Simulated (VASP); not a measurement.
# Li (P6_3/mmc) in VASP: relaxation of cell and atoms with r2SCAN

Aim: the relaxation of cell and atoms of Li with r2SCAN.

All numbers are computed with VASP 6.6.1; they aren't measurements. Logs are shortened: lines on timing, memory, paths and dates and some standing lists are left out, and cuts for length are marked.

## (1) The cell of the first run

The structure is hexagonal, space group P6_3/mmc (No. 194). The conventional cell has a = 3.126 Å, b = 3.126 Å, c = 10.211 Å, α = 90.00°, β = 90.00°, γ = 120.00°. Within 4.1 Å of Li (site symmetry -3m) lie 12 Li at 3.13 Å. Within 4.1 Å of Li (site symmetry -6m2) lie 12 Li at 3.13 Å.

This isn't the form of Li at room conditions, which is bcc.

## (2) Relaxation of cell and atoms, r2SCAN

POSCAR

```
Li
1.0
    3.1264265076      0.0000000000      0.0000000000
   -1.5632132538      2.7075647787      0.0000000000
    0.0000000000      0.0000000000     10.2109089739
Li
4
Direct
    0.0000000000      0.0000000000      0.0000000000
    0.0000000000      0.0000000000      0.5000000000
    0.3333333333      0.6666666667      0.2500000000
    0.6666666667      0.3333333333      0.7500000000
```

INCAR.step1

```
  PREC = Accurate
  ENCUT = 830
  ISMEAR = -1
  SIGMA = 0.1
  LREAL = F
  LASPH = T
  NELM = 120
  GGA = PE
  ALGO = Normal
  EDIFF = 1E-5
  LWAVE = T
  LCHARG = F
  GGA_COMPAT = F
  IBRION = 2
  ISIF = 3
  EDIFFG = -0.005
  NELMIN = 4
  NSW = 100
```

INCAR.step2

```
  PREC = Accurate
  ENCUT = 830
  EDIFF = 1E-7
  ISMEAR = -1
  SIGMA = 0.1
  LREAL = F
  LASPH = T
  NELM = 120
  ALGO = Normal
  ISIF = 3
  LWAVE = F
  LCHARG = F
  METAGGA = R2SCAN
  LMIXTAU = T
  IBRION = 2
  NSW = 80
  EDIFFG = -0.01
  ISTART = 1
  GGA_COMPAT = F
  NELMIN = 4
```

KPOINTS

```
regular mesh
0
Gamma
  12 12 3
```

Potentials or basis: VASP PAW PBE potentials, release 64 (Li_sv).

Started as:

```sh
$ cat potpaw_PBE.64/Li_sv/POTCAR > POTCAR
$ cp INCAR.step1 INCAR
$ mpirun -np 1 vasp_std > vasp.out
$ cp INCAR.step2 INCAR
$ mpirun -np 1 vasp_std > vasp.out
```

OUTCAR:

```text
PREC = Accurate
   ENCUT = 830
   EDIFF = 1E-7
   ISMEAR = -1
   LREAL = F
   LASPH = T
   NELM = 120
   ISIF = 3
   METAGGA = R2SCAN
   IBRION = 2
   NSW = 80
   EDIFFG = -0.01
   ISTART = 1
   NELMIN = 4

 ion  position               nearest neighbor table
   1  0.000  0.000  0.000-
   2  0.000  0.000  0.500-
   3  0.333  0.667  0.250-
   4  0.667  0.333  0.750-

  LATTYP: Found a hexagonal cell.
 ALAT       =     3.1264265076
 C/A-ratio  =     3.2660000000

  Lattice vectors:

 A1 = (   3.1264265076,   0.0000000000,   0.0000000000)
 A2 = (  -1.5632132538,   2.7075647787,   0.0000000000)
 A3 = (   0.0000000000,   0.0000000000,  10.2109089739)

Analysis of symmetry for initial positions (statically):
=====================================================================
 Subroutine PRICEL returns:
 Original cell was already a primitive cell.

 Routine SETGRP: Setting up the symmetry group for a
 hexagonal supercell.

 Subroutine GETGRP returns: Found 24 space group operations
 (whereof 12 operations were pure point group operations)
 out of a pool of 24 trial point group operations.

The static configuration has the point symmetry D_3d.
 The point group associated with its full space group is D_6h.

Analysis of symmetry for dynamics (positions and initial velocities):
=====================================================================
 Subroutine PRICEL returns:
 Original cell was already a primitive cell.

 Routine SETGRP: Setting up the symmetry group for a
 hexagonal supercell.

 Subroutine GETGRP returns: Found 24 space group operations
 (whereof 12 operations were pure point group operations)
 out of a pool of 24 trial point group operations.

The dynamic configuration has the point symmetry D_3d.
 The point group associated with its full space group is D_6h.

 Subroutine INISYM returns: Found 24 space group operations
 (whereof 12 operations are pure point group operations),
 and found     1 'primitive' translations

----------------------------------------------------------------------------------------

                                     Primitive cell

  volume of cell :      86.4354

  direct lattice vectors                    reciprocal lattice vectors
     3.126426508  0.000000000  0.000000000     0.319853992  0.184667789  0.000000000
    -1.563213254  2.707564779  0.000000000     0.000000000  0.369335577  0.000000000
[... 99 lines left out ...]
   PSTRESS=    0.0 pullay stress
   NELECT =      12.0000    total number of electrons
   NUPDOWN=      -1.0000    fix difference up-down
   EMIN   =  10.00;   EMAX   =-10.00  energy-range for DOS
   EFERMI =   0.00;   METHOD = LEGACY
   ISMEAR =    -1;   SIGMA  =   0.10  broadening in eV -4-tet -1-fermi 0-gaus
   EFERMI_NEDOS =   21; number of points for ismear=-14 and -15
   IALGO  =     38    algorithm
   IMIX   =      4    mixing-type and parameters
     AMIX     =   0.40;   BMIX     =  1.00
     AMIX_MAG =   1.60;   BMIX_MAG =  1.00
  volume/ion in A,a.u.               =      21.61       145.82
  Fermi-wavevector in a.u.,A,eV,Ry     =   0.847692  1.601906  9.776898  0.718582
  Thomas-Fermi vector in A             =   1.963238
   LORBIT       =      0    0 simple, 1 ext, 2 COOP (PROOUT), +10 PAW based schemes
   METAGGA = R2SCAN    functional components
   LHFCALC =     F    Hartree Fock is set to
   AEXX    =    0.0000 exact exchange contribution
   IVDW    =     0    specifies the selected vdW correction
   LEPSILON=     F    determine dielectric tensor
   LRPA    =     F    only Hartree local field effects (RPA)
 conjugate gradient relaxation of ions
 non-spin polarized calculation
  energy-cutoff  :      830.00
  volume of cell :       86.44
 maximum number of plane-waves:      4734
 NGX is ok and might be reduce to    30

--------------------------------------- Ionic step        1  -------------------------------------------

 number of electron      11.9999997 magnetization

 Free energy of the ion-electron system (eV)
  ---------------------------------------------------
  ext. energy  EPLUGINS =         0.00000000
  ---------------------------------------------------
  free energy    TOTEN  =        -9.57155526 eV

  energy without entropy =       -9.51141124  energy(sigma->0) =       -9.54148325

------------------------ aborting loop because EDIFF is reached ----------------------------------------

  FORCE on cell =-STRESS in cart. coord.  units (eV):
  Direction    XX          YY          ZZ          XY          YZ          ZX
  --------------------------------------------------------------------------------------
  -------------------------------------------------------------------------------------
  Total       -0.2771561     -0.2771561     -0.3087893      0.0000000     -0.0000000      0.0000000
  in kB       -5.1374013     -5.1374013     -5.7237597      0.0000000     -0.0000000      0.0000000
  external PRESSURE =      -5.3328541 kB  Pullay stress =       0.0000000 kB
[... 215 lines left out ...]
--------------------------------------- Ionic step        7  -------------------------------------------

 number of electron      11.9999989 magnetization

 Free energy of the ion-electron system (eV)
  ---------------------------------------------------
  ext. energy  EPLUGINS =         0.00000000
  ---------------------------------------------------
  free energy    TOTEN  =        -9.57307547 eV

  energy without entropy =       -9.51426248  energy(sigma->0) =       -9.54366898

 E-fermi :   0.5591     XC(G=0):  -7.4212

 val. band max:        0.5324206575   @ k =   0.5000  -0.0000   0.0000
 cond. band min:       0.5631953602   @ k =   0.3333   0.1667   0.3333
 fundamental gap:      0.0307747027
 Fermi energy:         0.5591484791

 k-point     1 :       0.0000    0.0000    0.0000
  band No.  band energies     occupation
      1     -47.4612      2.00000
      2     -47.4522      2.00000
      3     -47.4510      2.00000
      4     -47.4420      2.00000
      5      -3.2698      2.00000
      6      -2.0413      2.00000
      7      -2.0400      2.00000
      8       0.6584      0.54085
      9       3.7896      0.00000
     10       9.3605      0.00000
[... 287 lines left out ...]
 k-point    24 :       0.3333   -0.0000    0.3333
  band No.  band energies     occupation
      1     -47.4476      2.00000
      2     -47.4456      2.00000
      3     -47.4400      2.00000
      4     -47.4381      2.00000
      5      -1.2268      2.00000
      6      -0.8182      2.00000
      7       0.8164      0.14187
      8       2.0112      0.00000
      9       4.8249      0.00000
     10       5.7894      0.00000

 [... further k-points ...]
[... 5 lines left out ...]
  --------------------------------------------------------------------------------------
  -------------------------------------------------------------------------------------
  Total        0.0288233      0.0288233      0.0289559      0.0000000      0.0000000      0.0000000
  in kB        0.5641605      0.5641605      0.5667569      0.0000000      0.0000000      0.0000000
  external PRESSURE =       0.5650260 kB  Pullay stress =       0.0000000 kB
[... 19 lines left out ...]
  FREE ENERGIE OF THE ION-ELECTRON SYSTEM (eV)
  ---------------------------------------------------
  free  energy   TOTEN  =        -9.5730754749 eV

  energy  without entropy=       -9.5142624770  energy(sigma->0) =       -9.54366898

 reached required accuracy - stopping structural energy minimisation
```

It took 47 min on 1 thread of Intel Xeon 6975P-C (Granite Rapids), shared host; peak memory 0.33 GiB.

Results:

```
Free energy                           : -9.5731 eV
Relaxed volume                        : 20.46 Å³/atom
Relaxed cell                          : a = 3.080 Å, b = 3.080 Å, c = 9.963 Å, α = 90.00°, β = 90.00°, γ = 120.00°
Space group after relaxing (to 0.1 Å) : P6_3/mmc (No. 194)
Energy gained by relaxing             : 0.4 meV/atom
Ionic steps                           : 7
Pressure after relaxing               : 0.1 GPa
Band gap on the k mesh                : zero (bands 6 and 7 overlap by 4.30 eV)
```

The path:
```
step  energy change (eV)  largest force (eV/Å)  pressure (GPa)  volume (Å³)
   1              0.0000                0.0000           -0.53        86.44
   2             -0.0020                0.0000           -0.40        85.54
   3             -0.0023                0.0000           -0.11        82.91
   4             -0.0012                0.0000            0.03        81.88
   5             -0.0014                0.0000            0.01        82.02
   6             -0.0016                0.0000            0.03        81.95
   7             -0.0015                0.0000            0.06        81.86
```

Final structure:
```
Li
1.0
     3.08005    0.00000    0.00000
    -1.54002    2.66740    0.00000
     0.00000    0.00000    9.96337
Li
4
Direct
  0.00000 0.00000 0.00000
  0.00000 0.00000 0.50000
  0.33333 0.66667 0.25000
  0.66667 0.33333 0.75000
```

Caveat: the PAW data sets were made with another functional, which shifts forces and pressure a little.

The gap in the log of VASP goes by the Fermi energy; the results here count the filled bands.